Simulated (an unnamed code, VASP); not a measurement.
**Al5InAs6 in VASP and in the unnamed code**

The input INCAR:

```
ALGO = Normal ; EDIFF = 1E-7
EDIFFG = -0.04 ; ENCUT = 600
GGA = PE ; IBRION = 2
ISIF = 3 ; ISMEAR = 0
LASPH = True ; LCHARG = False
LREAL = False ; LWAVE = False
NELM = 60 ; NSW = 90
PREC = Accurate ; SIGMA = 0.1
```

KPOINTS

```
k-points
0
Gamma
  6 6 1
```

File POSCAR:

```
Al5InAs6
1.0
    3.8660045200      0.0000000000      0.0000000000
   -1.9330022600      3.3480581200      0.0000000000
    0.0000000000      0.0000000000     19.0694056800
Al In As
5 1 6
Direct
    0.6666666700      0.3333333300      0.1668627100
    0.6666666700      0.3333333300      0.5001960400
    0.6666666700      0.3333333300      0.8335293700
    0.3333333300      0.6666666700      0.0001960400
    0.3333333300      0.6666666700      0.3335293700
    0.3333333300      0.6666666700      0.6668627100
    0.6666666700      0.3333333300      0.2916372800
    0.6666666700      0.3333333300      0.6249706100
    0.6666666700      0.3333333300      0.9583039500
    0.3333333300      0.6666666700      0.1249706100
    0.3333333300      0.6666666700      0.4583039500
    0.3333333300      0.6666666700      0.7916372800
```

Input for the unnamed code:

```yaml
crystal:
  lattice:
    - [3.86600452, 0.0, 0.0]
    - [-1.93300226, 3.34805812, 0.0]
    - [0.0, 0.0, 19.06940568]
  atoms:
    - { symbol: Al, position: [0.66666667, 0.33333333, 0.16686271] }
    - { symbol: Al, position: [0.66666667, 0.33333333, 0.50019604] }
    - { symbol: Al, position: [0.66666667, 0.33333333, 0.83352937] }
    - { symbol: Al, position: [0.33333333, 0.66666667, 0.00019604] }
    - { symbol: Al, position: [0.33333333, 0.66666667, 0.33352937] }
    - { symbol: In, position: [0.33333333, 0.66666667, 0.66686271] }
    - { symbol: As, position: [0.66666667, 0.33333333, 0.29163728] }
    - { symbol: As, position: [0.66666667, 0.33333333, 0.62497061] }
    - { symbol: As, position: [0.66666667, 0.33333333, 0.95830395] }
    - { symbol: As, position: [0.33333333, 0.66666667, 0.12497061] }
    - { symbol: As, position: [0.33333333, 0.66666667, 0.45830395] }
    - { symbol: As, position: [0.33333333, 0.66666667, 0.79163728] }
basis:
  ecutwfc: 420
kpoints:
  mp_grid: { grid: [6, 6, 1] }
hamiltonian:
  xc: pbe
scf:
  occupations: { method: gaussian, width: 0.1 }
  lower_state_search: "off"
output:
  forces: true
  stress: true
  eigenvalues: true
relax:
  adjacent_minimum: "off"
  f_tol: 0.04
  max_steps: 70
  cell: { stress_tol: 0.4 }
```

Alike in both runs: task relaxation of cell and atoms; functional PBE; k mesh 6 × 6 × 1; occupations gaussian, width 0.1 eV; no spin polarisation.

```csv
,VASP,unnamed code
version,VASP 6.6.1,unnamed code
potentials or method,"VASP PAW PBE potentials, release 64 (Al, In_d, As), cutoff 600 eV","scalar-relativistic, plane waves, PAW"
valence electrons in the cell,58,118
```

VASP gave:

```
gap on the k mesh at the Fermi level, each at its own relaxed structure (eV) : 0.92
relaxed volume (Å³/atom)                                                     : 24.47
relaxed cell length with the largest relative difference (Å)                 : 20.230
```

**Question.** What did the unnamed code give for the same quantities?

**Answer.** gap on the k mesh at the Fermi level, each at its own relaxed structure (eV): 0.94; relaxed volume (Å³/atom): 24.38; relaxed cell length with the largest relative difference (Å): 20.186.

VASP's potentials hold 58 valence electrons a cell and the unnamed code's 118, so a difference there can come from the potentials and not from the codes.

Noted on VASP's run: the volume moved by over 15 %.

Time and hardware:

- unnamed code: 77 s of wall time on 1 thread of an Arm Neoverse V1, started by `dft run input.yaml --threads 1 --pin off --max-ram 2560MiB --backend cpu --events-out ev --progress --plain --runs-dir out`.

Each run was timed once on a shared host, so it is rough. The unnamed code's time covers its whole relaxation, of 5 steps. The unnamed code was a development build.
